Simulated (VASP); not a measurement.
# Zr (Im-3m) in VASP: settings compared

Zr is run at these levels: LDA, PBEsol, r2SCAN, PBE; tasks: electric field gradients.

Everything below comes from runs of VASP 6.6.1. Logs are shortened: lines on timing, memory, paths and dates and some standing lists are left out, and cuts for length are marked.

**1. The cell of the first run**

It takes space group Im-3m (No. 229, cubic). The conventional cell has a = 3.575 Å, b = 3.575 Å, c = 3.575 Å, α = 90.00°, β = 90.00°, γ = 90.00°. Within 4.1 Å of Zr (site symmetry m-3m) lie 14 Zr at 3.10 to 3.57 Å.

**2. Electric field gradients, LDA**

The input, INCAR:

```
SYSTEM = Zr
PREC     = Accurate       ! precision mode
ENCUT    = 520            ! plane-wave cutoff, eV
EDIFF    = 1E-8           ! SCF threshold, eV
ISMEAR   = -1             ! smearing method
SIGMA    = 0.05           ! smearing width, eV
LREAL    = .False.        ! projectors in reciprocal space
LASPH    = .True.         ! aspherical terms in the spheres
NELM     = 100            ! most SCF steps
ALGO     = Normal         ! electronic algorithm
ISIF     = 2              ! what is computed and relaxed
LWAVE    = .False.        ! write WAVECAR
LCHARG   = .False.        ! write CHGCAR
LEFG     = .True.       
NBANDS   = 12             ! bands
```

The input, KPOINTS:

```
Automatic mesh
0
Gamma
  16 16 16
  0 0 0
```

The input, POSCAR:

```
Zr
1.0
   -1.7874363926      1.7874363926      1.7874363926
    1.7874363926     -1.7874363926      1.7874363926
    1.7874363926      1.7874363926     -1.7874363926
Zr
1
Direct
    0.0000000000      0.0000000000      0.0000000000
```

Potentials or basis: VASP PAW LDA potentials, release 64 (Zr_sv).

Launch:

```
$ cat potpaw_LDA.64/Zr_sv/POTCAR > POTCAR
$ mpirun -np 1 vasp_std > vasp.out
```

OUTCAR:

```text
SYSTEM = Zr
   PREC = Accurate
   ENCUT = 520
   EDIFF = 1E-8
   ISMEAR = -1
   LREAL = .False.
   LASPH = .True.
   NELM = 100
   ISIF = 2

 ion  position               nearest neighbor table
   1  0.000  0.000  0.000-

  LATTYP: Found a body centered cubic cell.
 ALAT       =     3.5748727852

  Lattice vectors:

 A1 = (  -1.7874363926,   1.7874363926,   1.7874363926)
 A2 = (   1.7874363926,  -1.7874363926,   1.7874363926)
 A3 = (   1.7874363926,   1.7874363926,  -1.7874363926)

Analysis of symmetry for initial positions (statically):
=====================================================================
 Subroutine PRICEL returns:
 Original cell was already a primitive cell.

 Routine SETGRP: Setting up the symmetry group for a
 body centered cubic supercell.

 Subroutine GETGRP returns: Found 48 space group operations
 (whereof 48 operations were pure point group operations)
 out of a pool of 48 trial point group operations.

The static configuration has the point symmetry O_h .

Analysis of symmetry for dynamics (positions and initial velocities):
=====================================================================
 Subroutine PRICEL returns:
 Original cell was already a primitive cell.

 Routine SETGRP: Setting up the symmetry group for a
 body centered cubic supercell.

 Subroutine GETGRP returns: Found 48 space group operations
 (whereof 48 operations were pure point group operations)
 out of a pool of 48 trial point group operations.

The dynamic configuration has the point symmetry O_h .

 Subroutine INISYM returns: Found 48 space group operations
 (whereof 48 operations are pure point group operations),
 and found     1 'primitive' translations

----------------------------------------------------------------------------------------

                                     Primitive cell

  volume of cell :      22.8429

  direct lattice vectors                    reciprocal lattice vectors
    -1.787436393  1.787436393  1.787436393     0.000000000  0.279730234  0.279730234
     1.787436393 -1.787436393  1.787436393     0.279730234  0.000000000  0.279730234
     1.787436393  1.787436393 -1.787436393     0.279730234  0.279730234  0.000000000

  length of vectors
     3.095930647  3.095930647  3.095930647     0.395598290  0.395598290  0.395598290

  position of ions in fractional coordinates (direct lattice)
     0.000000000  0.000000000  0.000000000
[... 117 lines left out ...]
  ext. energy  EPLUGINS =         0.00000000
  ---------------------------------------------------
  free energy    TOTEN  =        -9.21665462 eV

  energy without entropy =       -9.20130111  energy(sigma->0) =       -9.20897786

 E-fermi :   8.7145     XC(G=0): -11.3756

 val. band max:        8.7110916169   @ k =   0.3125   0.1875   0.1875
 cond. band min:       8.7183262481   @ k =   0.1250   0.1250   0.0625
 fundamental gap:      0.0072346312
 Fermi energy:         8.7145412722

 k-point     1 :       0.0000    0.0000    0.0000
  band No.  band energies     occupation
      1     -39.4582      2.00000
      2     -17.0776      2.00000
      3     -17.0776      2.00000
      4     -17.0776      2.00000
      5       3.3470      2.00000
      6       9.8124      0.00000
      7       9.8124      0.00000
      8       9.8124      0.00000
      9      12.3521      0.00000
     10      12.3521      0.00000
     11      21.2147      0.00000
     12      21.2147      0.00000
[... 331 lines left out ...]
 k-point    24 :       0.2500    0.1875    0.0000
  band No.  band energies     occupation
      1     -39.3098      2.00000
      2     -17.8964      2.00000
      3     -17.4145      2.00000
      4     -17.1675      2.00000
      5       6.5205      2.00000
      6       8.1924      1.99994
      7       8.7494      0.66494
      8      11.8352      0.00000
      9      13.0271      0.00000
     10      14.4691      0.00000
     11      19.9618      0.00000
     12      21.6234      0.00000

 [... further k-points ...]
[... 5 lines left out ...]
  --------------------------------------------------------------------------------------
  -------------------------------------------------------------------------------------
  Total       -0.9611787     -0.9611787     -0.9611787      0.0000000      0.0000000      0.0000000
  in kB      -67.4159938    -67.4159938    -67.4159938      0.0000000      0.0000000      0.0000000
  external PRESSURE =     -67.4159938 kB  Pullay stress =       0.0000000 kB

 VOLUME and BASIS-vectors are now :
 -----------------------------------------------------------------------------
  energy-cutoff  :      520.00
  volume of cell :       22.84
      direct lattice vectors                 reciprocal lattice vectors
    -1.787436393  1.787436393  1.787436393     0.000000000  0.279730234  0.279730234
     1.787436393 -1.787436393  1.787436393     0.279730234  0.000000000  0.279730234
     1.787436393  1.787436393 -1.787436393     0.279730234  0.279730234  0.000000000

 POSITION                                       TOTAL-FORCE (eV/Angst)
 -----------------------------------------------------------------------------------
      0.00000      0.00000      0.00000         0.000000     -0.000000      0.000000
 -----------------------------------------------------------------------------------
    total drift:                               -0.000000      0.000000      0.000000

  FREE ENERGIE OF THE ION-ELECTRON SYSTEM (eV)
  ---------------------------------------------------
  free  energy   TOTEN  =        -9.2166546166 eV

  energy  without entropy=       -9.2013011128  energy(sigma->0) =       -9.20897786

 Electric field gradients (V/A^2)
---------------------------------------------------------------------
 ion       V_xx      V_yy      V_zz      V_xy      V_xz      V_yz
---------------------------------------------------------------------
   1      -0.000     0.000     0.000    -0.000    -0.000    -0.000
---------------------------------------------------------------------

 Electric field gradients after diagonalization (V/A^2)
 (convention: |V_zz| > |V_xx| > |V_yy|)
----------------------------------------------------------------------
 ion       V_xx      V_yy      V_zz     asymmetry (V_yy - V_xx)/ V_zz
----------------------------------------------------------------------
   1       0.000     0.000    -0.000       0.000
----------------------------------------------------------------------

           NMR quadrupolar parameters

 Cq : quadrupolar parameter    Cq=e*Q*V_zz/h
 eta: asymmetry parameters     (V_yy - V_xx)/ V_zz
 Q  : nuclear electric quadrupole moment in mb (millibarn)
----------------------------------------------------------------------
 ion       Cq(MHz)       eta       Q (mb)
----------------------------------------------------------------------
   1      -0.000       0.000       1.000
----------------------------------------------------------------------
```

OSZICAR:

```text
N       E                     dE             d eps       ncg     rms          rms(c)
DAV:   1     0.875453308927E+02    0.87545E+02   -0.68832E+03  3480   0.996E+02
DAV:   2    -0.641893719077E+01   -0.93964E+02   -0.91198E+02  3988   0.272E+02
DAV:   3    -0.949739423300E+01   -0.30785E+01   -0.30213E+01  5144   0.415E+01
DAV:   4    -0.956474361877E+01   -0.67349E-01   -0.67305E-01  4036   0.587E+00
DAV:   5    -0.956625562066E+01   -0.15120E-02   -0.15120E-02  4928   0.645E-01    0.106E+01
DAV:   6    -0.927012903634E+01    0.29613E+00   -0.37732E-01  3812   0.546E+00    0.424E+00
DAV:   7    -0.921547831844E+01    0.54651E-01   -0.17265E-01  4308   0.344E+00    0.634E-01
DAV:   8    -0.921664771876E+01   -0.11694E-02   -0.93795E-03  4088   0.111E+00    0.806E-02
DAV:   9    -0.921666010240E+01   -0.12384E-04   -0.26051E-04  4452   0.152E-01    0.179E-02
DAV:  10    -0.921665451561E+01    0.55868E-05   -0.17150E-05  3952   0.433E-02    0.111E-02
DAV:  11    -0.921665463437E+01   -0.11877E-06   -0.13297E-06  4104   0.119E-02    0.136E-03
DAV:  12    -0.921665461716E+01    0.17212E-07   -0.59088E-08  4716   0.228E-03    0.742E-04
DAV:  13    -0.921665461656E+01    0.60299E-09   -0.54392E-09  2284   0.710E-04
   1 F= -.92166546E+01 E0= -.92089779E+01  d E =-.153535E-01
```

stdout:

```text
POSCAR found type information on POSCAR Zr
 POSCAR found :  1 types and       1 ions
 scaLAPACK will be used
 LDA part: xc-table for (Slater(with rela. corr.)+CA(PZ))
 , standard interpolation
 POSCAR, INCAR and KPOINTS ok, starting setup
 FFT: planning ... GRIDC
 FFT: planning ... GRID_SOFT
 FFT: planning ... GRID
 WAVECAR not read
 entering main loop
ion   1
```

Wall time 19 s (1 thread of Intel Xeon Platinum 8488C (Sapphire Rapids), shared host); peak memory 0.15 GiB.

Results:

- Free energy: -9.2167 eV
- Pressure: -6.7 GPa
- Band gap on the k mesh: zero (band 6 reaches 9.81 eV, above the bottom of band 7 at 7.97 eV)

Caveat: without QUAD_EFG the Cq values of the log hold for a quadrupole moment of 1 mb, not for the nuclei.

(Continued in part 2 of 3.)
